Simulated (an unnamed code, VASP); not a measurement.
## B in VASP and in the unnamed code

Contents of INCAR:

```
SYSTEM = B
ALGO = Normal
EDIFF = 1E-7
EDIFFG = -0.01
ENCUT = 600
GGA = PE
IBRION = 2
ISIF = 3
ISMEAR = 0
LASPH = .True.
LCHARG = .False.
LREAL = .False.
LWAVE = .False.
NELM = 100
NSW = 100
PREC = Accurate
SIGMA = 0.1
```

File KPOINTS:

```
k-points
0
Gamma
  16 14 14
  0 0 0
```

Contents of POSCAR:

```
B
1.0
    2.7852304375      0.0000000000      0.0000000000
    0.0000000000      3.3897730052      0.0000000000
    0.0000000000      0.0000000000      3.3599138285
B
4
Direct
    0.0000000000      0.7489387143      0.0814347942
    0.5000000000      0.0000000000      0.8453061187
    0.0000000000      0.2510612857      0.0814347942
    0.0000000000      0.0000000000      0.5743342530
```

Input for the unnamed code:

```yaml
crystal:
  lattice:
    - [2.7852304375, 0.0, 0.0]
    - [0.0, 3.3897730052, 0.0]
    - [0.0, 0.0, 3.3599138285]
  atoms:
    - { symbol: B, position: [0.0, 0.7489387143, 0.0814347942] }
    - { symbol: B, position: [0.5, 0.0, 0.8453061187] }
    - { symbol: B, position: [0.0, 0.2510612857, 0.0814347942] }
    - { symbol: B, position: [0.0, 0.0, 0.574334253] }
basis:
  ecutwfc: 420
kpoints:
  mp_grid: { grid: [16, 14, 14] }
hamiltonian:
  xc: pbe
scf:
  occupations: { method: gaussian, width: 0.1 }
output:
  forces: true
  stress: true
  eigenvalues: true
  write_density: true
  write_potential: true
  elf: true
  volumetric_format: npy
relax:
  adjacent_minimum: "off"
  f_tol: 0.01
  max_steps: 80
  cell: { stress_tol: 0.05 }
```

Alike in both runs: task relaxation of cell and atoms; functional PBE; k mesh 16 × 14 × 14; occupations gaussian, width 0.1 eV; no spin polarisation.

|  | VASP | unnamed code |
| --- | --- | --- |
| version | VASP 6.6.1 | unnamed code |
| potentials or method | VASP PAW PBE potentials, release 64 (B) | scalar-relativistic, plane waves, PAW |
| plane-wave cutoff (eV) | 600 | 420 |
| valence electrons in the cell | 12 | 12 |

```csv
,VASP,unnamed code,unnamed code less VASP
"gap on the k mesh at the Fermi level, each at its own relaxed structure (eV)",none,none,-
relaxed volume (Å³/atom),7.91,7.91,+0.001
relaxed length of the cell vector where the two differ most in proportion (Å),3.315,3.315,+0.0004
```

A gap of «none» marks a metal or a gap that the smearing closes.

How long it took:

|  | VASP | unnamed code |
| --- | --- | --- |
| wall time | not given | 185 s |
| run on | 1 core | 1 thread |
| processor | Intel Xeon Platinum 8259CL (Skylake/Cascade Lake) | Arm Neoverse V1 |
| launch command | `mpirun -np 1 vasp_std > vasp.out` | `dft run input.yaml --threads 1 --pin off --max-ram 2560MiB --backend cpu --events-out ev --progress --plain --runs-dir out` |

Each time is that of a single run on a shared host, so it is rough. The unnamed code's time covers its whole relaxation, of 8 steps. The unnamed code was a development build.
